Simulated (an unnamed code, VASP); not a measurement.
**SiC: VASP beside the unnamed code**

POSCAR

```
SiC
1.0
    3.1373352533      0.0000000000      0.0000000000
   -1.5686676266      2.7170120295      0.0000000000
    0.0000000000      0.0000000000      4.9327190645
Si C
2 2
Direct
    0.3333333333      0.6666666667      0.2500000000
    0.6666666667      0.3333333333      0.7500000000
    0.6666666667      0.3333333333      0.2500000000
    0.3333333333      0.6666666667      0.7500000000
```

INCAR.step1

```
SYSTEM = SiC
ALGO = Normal
EDIFF = 1E-5
ENCUT = 520
GGA = PE
ISIF = 2
ISMEAR = -1
LASPH = .True.
LCHARG = .False.
LREAL = .False.
LWAVE = .True.
NBANDS = 16
NELM = 60
PREC = Accurate
SIGMA = 0.02
```

Contents of INCAR.step2:

```
SYSTEM = SiC
AEXX = 0.35
ALGO = Normal
EDIFF = 1E-6
ENCUT = 520
GGA = PE
HFSCREEN = 0.3
ISIF = 2
ISMEAR = -1
ISTART = 1
LASPH = .True.
LCHARG = .False.
LHFCALC = .True.
LREAL = .False.
LWAVE = .False.
NBANDS = 16
NELM = 60
PREC = Accurate
PRECFOCK = Normal
SIGMA = 0.02
```

KPOINTS

```
k-points
0
Gamma
  6 6 2
  0 0 0
```

Input for the unnamed code:

```yaml
crystal:
  lattice:
    - [3.1373352533, 0.0, 0.0]
    - [-1.5686676266, 2.7170120295, 0.0]
    - [0.0, 0.0, 4.9327190645]
  atoms:
    - { symbol: Si, position: [0.3333333333, 0.6666666667, 0.25] }
    - { symbol: Si, position: [0.6666666667, 0.3333333333, 0.75] }
    - { symbol: C, position: [0.6666666667, 0.3333333333, 0.25] }
    - { symbol: C, position: [0.3333333333, 0.6666666667, 0.75] }
kpoints:
  mp_grid: { grid: [6, 6, 2] }
hamiltonian:
  xc: { exchange: pbe, correlation: pbe, exx: { coeff: 0.35, omega: 0.3 } }
scf:
  occupations: { method: fermi_dirac, width: 0.02 }
  n_extra_bands: 5
output:
  forces: true
  stress: true
  eigenvalues: true
```

Alike in both runs: task single point; functional PBE-based screened hybrid with a share of 0.35 of exact exchange and HFSCREEN = 0.3; k mesh 6 × 6 × 2; occupations fermi-dirac, width 0.02 eV; no spin polarisation.

|  | VASP | unnamed code |
| --- | --- | --- |
| version | VASP 6.6.1 | unnamed code |
| potentials or method | VASP PAW PBE potentials, release 64 (Si, C) | plane waves |
| plane-wave cutoff (eV) | 520 | 420 |
| valence electrons in the cell | 16 | 16 |

VASP gave:

```
pressure (GPa)                                                : -2.9
traceless stress, the component that is largest in VASP (GPa) : 2.45
```

Q: Which values does the unnamed code return?

A: Pressure (GPa): -2.4; traceless stress, the component that is largest in VASP (GPa): 1.88.

VASP's potentials were made for PBE, not for PBE-based screened hybrid. The unnamed code's warnings: stress exchange threshold loose, stress scf threshold loose.

The k mesh is coarse, so the values compare programs but aren't converged.

How long it took:

|  | VASP | unnamed code |
| --- | --- | --- |
| wall time | not given | 8 s |
| run on | 1 core | 4 threads |
| processor | Intel Xeon Platinum 8259CL (Skylake/Cascade Lake) | Arm Neoverse N1 |
| launch command | `mpirun -np 1 vasp_std > vasp.out` | `dft run input.yaml --threads 4 --pin off --max-ram 3686MiB --backend cpu --events-out ev --progress --plain --runs-dir out` |

Each time is that of a single run on a host shared with other jobs, which can slow it. A run may also have computed things that aren't shown. The unnamed code was a development build.
